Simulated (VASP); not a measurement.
# Si (P1) in VASP: single point with PBE

Aim: the single point of Si with PBE.

Program: VASP 6.6.1. These are calculated values, not measurements. Logs are shortened: lines on timing, memory, paths and dates and some standing lists are left out, and cuts for length are marked.

### Step 1. The cell of the first run

The typed cell holds 16 atoms: a = 5.437 Å, b = 5.437 Å, c = 10.874 Å, α = 90.00°, β = 90.00°, γ = 90.00°.

### Step 2. Single point, PBE

INCAR reads:

```
PREC = Accurate
ENCUT = 520
EDIFF = 1E-6
ISMEAR = 0
SIGMA = 0.01
LREAL = Auto
LASPH = T
NELM = 80
ALGO = Normal
ISIF = 2
LWAVE = F
LCHARG = F
GGA = PE
NBANDS = 46
```

KPOINTS reads:

```
Automatic mesh
0
Gamma
  3 3 2
```

POSCAR reads:

```
Si
1.0
    5.4370000000      0.0000000000      0.0000000000
    0.0000000000      5.4370000000      0.0000000000
    0.0000000000      0.0000000000     10.8740000000
Si
16
Direct
    0.9931259000      0.9953702000      0.9969164000
    0.2437082000      0.2444077000      0.1263761000
    0.9974849000      0.5013988000      0.2529910000
    0.2447682000      0.7435444000      0.3784051000
    0.4976790000      0.9982175000      0.2527472000
    0.7487787000      0.2516221000      0.3743199000
    0.5035134000      0.5043014000      0.9970731000
    0.7429331000      0.7491100000      0.1242199000
    0.0038626000      0.0058898000      0.4979048000
    0.2462481000      0.2488723000      0.6254377000
    0.0059314000      0.5058321000      0.7481705000
    0.2436264000      0.7504846000      0.8783250000
    0.4951048000      0.9932045000      0.7488030000
    0.7498103000      0.2463336000      0.8747978000
    0.5031361000      0.4937409000      0.4980068000
    0.7429028000      0.7517607000      0.6228235000
```

Potentials or basis: VASP PAW PBE potentials, release 64 (Si).

Launch:

```sh
$ cat potpaw_PBE.64/Si/POTCAR > POTCAR
$ mpirun -np 1 vasp_std > vasp.out
```

OUTCAR:

```text
PREC = Accurate
   ENCUT = 520
   EDIFF = 1E-6
   ISMEAR = 0
   LREAL = Auto
   LASPH = T
   NELM = 80
   ISIF = 2
   GGA = PE

 ion  position               nearest neighbor table
   1  0.993  0.995  0.997-  12 2.30  14 2.32   8 2.36   2 2.38
   2  0.244  0.244  0.126-   5 2.36   3 2.37   1 2.38   7 2.44
   3  0.997  0.501  0.253-   4 2.32   6 2.33   2 2.37   8 2.39
   4  0.245  0.744  0.378-   3 2.32   9 2.33  15 2.35   5 2.38
   5  0.498  0.998  0.253-   6 2.35   8 2.36   2 2.36   4 2.38
   6  0.749  0.252  0.374-  15 2.31   3 2.33   5 2.35   9 2.35
[... 8 lines left out ...]
  15  0.503  0.494  0.498-   6 2.31   4 2.35  16 2.35  10 2.38
  16  0.743  0.752  0.623-  13 2.33  15 2.35  11 2.39   9 2.40

  LATTYP: Found a simple tetragonal cell.
 ALAT       =     5.4370000000
 C/A-ratio  =     2.0000000000

  Lattice vectors:

 A1 = (   5.4370000000,   0.0000000000,   0.0000000000)
 A2 = (   0.0000000000,   5.4370000000,   0.0000000000)
 A3 = (   0.0000000000,   0.0000000000,  10.8740000000)

Analysis of symmetry for initial positions (statically):
=====================================================================
 Subroutine PRICEL returns:
 Original cell was already a primitive cell.

 Routine SETGRP: Setting up the symmetry group for a
 simple tetragonal supercell.

 Subroutine GETGRP returns: Found  1 space group operations
 (whereof  1 operations were pure point group operations)
 out of a pool of 16 trial point group operations.

The static configuration has the point symmetry C_1 .

Analysis of symmetry for dynamics (positions and initial velocities):
=====================================================================
 Subroutine PRICEL returns:
 Original cell was already a primitive cell.

 Routine SETGRP: Setting up the symmetry group for a
 simple tetragonal supercell.

 Subroutine GETGRP returns: Found  1 space group operations
 (whereof  1 operations were pure point group operations)
 out of a pool of 16 trial point group operations.

The dynamic configuration has the point symmetry C_1 .

 Subroutine INISYM returns: Found  1 space group operations
 (whereof  1 operations are pure point group operations),
 and found     1 'primitive' translations

----------------------------------------------------------------------------------------

[... 108 lines left out ...]
   NSW    =      0    number of steps for IOM
   IBRION =     -1    ionic relax: 0-MD 1-quasi-New 2-CG
   NFREE  =      0    steps in history (QN), initial steepest desc. (CG)
   ISIF   =      2    stress and relaxation
   ISYM   =      2    0-nonsym 1-usesym 2-fastsym
   POTIM  = 0.5000    time-step for ionic-motion
   TEBEG  =    0.0;   TEEND  =   0.0 temperature during run
   PSTRESS=    0.0 pullay stress
   NELECT =      64.0000    total number of electrons
   NUPDOWN=      -1.0000    fix difference up-down
   EMIN   =  10.00;   EMAX   =-10.00  energy-range for DOS
   EFERMI =   0.00;   METHOD = LEGACY
   ISMEAR =     0;   SIGMA  =   0.01  broadening in eV -4-tet -1-fermi 0-gaus
   EFERMI_NEDOS =   21; number of points for ismear=-14 and -15
   IALGO  =     38    algorithm
   IMIX   =      4    mixing-type and parameters
     AMIX     =   0.40;   BMIX     =  1.00
     AMIX_MAG =   1.60;   BMIX_MAG =  1.00
  volume/ion in A,a.u.               =      20.09       135.58
  Fermi-wavevector in a.u.,A,eV,Ry     =   0.955943  1.806471 12.433381  0.913828
  Thomas-Fermi vector in A             =   2.084827
   LORBIT       =      0    0 simple, 1 ext, 2 COOP (PROOUT), +10 PAW based schemes
   GGA     = PE    functional components
   LHFCALC =     F    Hartree Fock is set to
   AEXX    =    0.0000 exact exchange contribution
   IVDW    =     0    specifies the selected vdW correction
   LEPSILON=     F    determine dielectric tensor
   LRPA    =     F    only Hartree local field effects (RPA)
 non-spin polarized calculation
 Gauss-broadening in eV      SIGMA  =   0.01
  energy-cutoff  :      520.00
  volume of cell :      321.45
 maximum number of plane-waves:      8677
   NGX = 21   NGY = 21   NGZ = 41

 number of electron      64.0000000 magnetization

 Free energy of the ion-electron system (eV)
  ---------------------------------------------------
  ext. energy  EPLUGINS =         0.00000000
  ---------------------------------------------------
  free energy    TOTEN  =       -86.51462395 eV

  energy without entropy =      -86.51462395  energy(sigma->0) =      -86.51462395

 E-fermi :   6.0263     XC(G=0):  -9.3941

 val. band max:        5.9559848253   @ k =   0.0000   0.0000   0.0000
 cond. band min:       6.3780660072   @ k =   0.0000   0.0000   0.5000
 fundamental gap:      0.4220811820
 Fermi energy:         6.0263274272

 k-point     1 :       0.0000    0.0000    0.0000
  band No.  band energies     occupation
      1      -6.1482      2.00000
      2      -5.1350      2.00000
      3      -4.9986      2.00000
      4      -2.1182      2.00000
      5      -2.0786      2.00000
      6      -2.0639      2.00000
[... 459 lines left out ...]
     43       9.4862      0.00000
     44       9.5426      0.00000
 [bands above 44 left out]

------------------------ aborting loop because EDIFF is reached ----------------------------------------

  FORCE on cell =-STRESS in cart. coord.  units (eV):
  Direction    XX          YY          ZZ          XY          YZ          ZX
  --------------------------------------------------------------------------------------
  -------------------------------------------------------------------------------------
  Total        3.6785993      3.7293513      3.2763204     -1.2023138      1.8852245      0.4921860
  in kB       18.3351754     18.5881376     16.3301042     -5.9926707      9.3964902      2.4531939
  external PRESSURE =      17.7511390 kB  Pullay stress =       0.0000000 kB

 VOLUME and BASIS-vectors are now :
 -----------------------------------------------------------------------------
  energy-cutoff  :      520.00
  volume of cell :      321.45
      direct lattice vectors                 reciprocal lattice vectors
     5.437000000  0.000000000  0.000000000     0.183924959  0.000000000  0.000000000
     0.000000000  5.437000000  0.000000000     0.000000000  0.183924959  0.000000000
     0.000000000  0.000000000 10.874000000     0.000000000  0.000000000  0.091962479

 POSITION                                       TOTAL-FORCE (eV/Angst)
 -----------------------------------------------------------------------------------
      5.39963      5.41183     10.84047         0.012405      0.279015      0.762641
      1.32504      1.32884      1.37421         0.264190      0.346572     -0.294577
      5.42333      2.72611      2.75102        -0.125748     -0.045082     -0.660622
      1.33080      4.04265      4.11478         0.439921      0.278272     -0.206895
      2.70588      5.42731      2.74837        -0.227152     -0.145064     -0.169900
      4.07111      1.36807      4.07035         0.142511     -0.294530     -0.128716
[... 8 lines left out ...]
      2.73555      2.68447      5.41533        -0.400952      0.109809      0.449166
      4.03916      4.08732      6.77258         0.581319     -0.059139     -0.091551
 -----------------------------------------------------------------------------------
    total drift:                                0.002270     -0.000613     -0.011435

  FREE ENERGIE OF THE ION-ELECTRON SYSTEM (eV)
  ---------------------------------------------------
  free  energy   TOTEN  =       -86.5146239481 eV

  energy  without entropy=      -86.5146239481  energy(sigma->0) =      -86.51462395
```

OSZICAR:

```text
N       E                     dE             d eps       ncg     rms          rms(c)
DAV:   1     0.151507721555E+03    0.15151E+03   -0.24020E+04   920   0.114E+03
DAV:   2    -0.747376026983E+02   -0.22625E+03   -0.21203E+03  1136   0.165E+02
DAV:   3    -0.876929225569E+02   -0.12955E+02   -0.12722E+02  1184   0.361E+01
DAV:   4    -0.879567029237E+02   -0.26378E+00   -0.26220E+00  1128   0.640E+00
DAV:   5    -0.879645850004E+02   -0.78821E-02   -0.78715E-02  1166   0.101E+00    0.138E+01
DAV:   6    -0.869588807112E+02    0.10057E+01   -0.53786E-01  1076   0.215E+00    0.846E+00
DAV:   7    -0.865062899322E+02    0.45259E+00   -0.11712E+00  1060   0.327E+00    0.511E-01
DAV:   8    -0.865120000150E+02   -0.57101E-02   -0.69293E-02  1064   0.897E-01    0.227E-01
DAV:   9    -0.865141132152E+02   -0.21132E-02   -0.34611E-03  1164   0.231E-01    0.161E-01
DAV:  10    -0.865144458875E+02   -0.33267E-03   -0.43269E-04  1070   0.692E-02    0.720E-02
DAV:  11    -0.865146236966E+02   -0.17781E-03   -0.26646E-04  1014   0.619E-02    0.149E-02
DAV:  12    -0.865146239481E+02   -0.25155E-06   -0.71332E-06  1130   0.892E-03
   1 F= -.86514624E+02 E0= -.86514624E+02  d E =-.101603E-24
```

Run time: 2.4 min. Hardware: 1 thread of Intel Xeon Platinum 8259CL at 2.50GHz (Skylake/Cascade Lake), shared host; peak memory 0.36 GiB.

Results:

- Free energy: -86.5146 eV
- Pressure: 1.8 GPa
- Largest force: 1.017 eV/Å
- Band gap on the k mesh: 0.42 eV

Forces in eV/Å, atoms in the order of the input:
```
Si   0.012  0.279  0.763
Si   0.264  0.347 -0.295
Si  -0.126 -0.045 -0.661
Si   0.440  0.278 -0.207
Si  -0.227 -0.145 -0.170
Si   0.143 -0.295 -0.129
Si  -0.556 -0.713  0.467
Si   0.355  0.090  0.311
Si  -0.570 -0.316  0.313
Si   0.467  0.115 -0.062
Si  -0.697 -0.252  0.146
Si   0.448 -0.088 -0.504
Si  -0.093  0.360  0.331
Si  -0.041  0.332 -0.661
Si  -0.401  0.110  0.449
Si   0.581 -0.059 -0.092
```

Caveat: forces of over 1 eV/Å act on the atoms, so gaps and moduli don't describe the material at rest. A k mesh can miss the band edges.
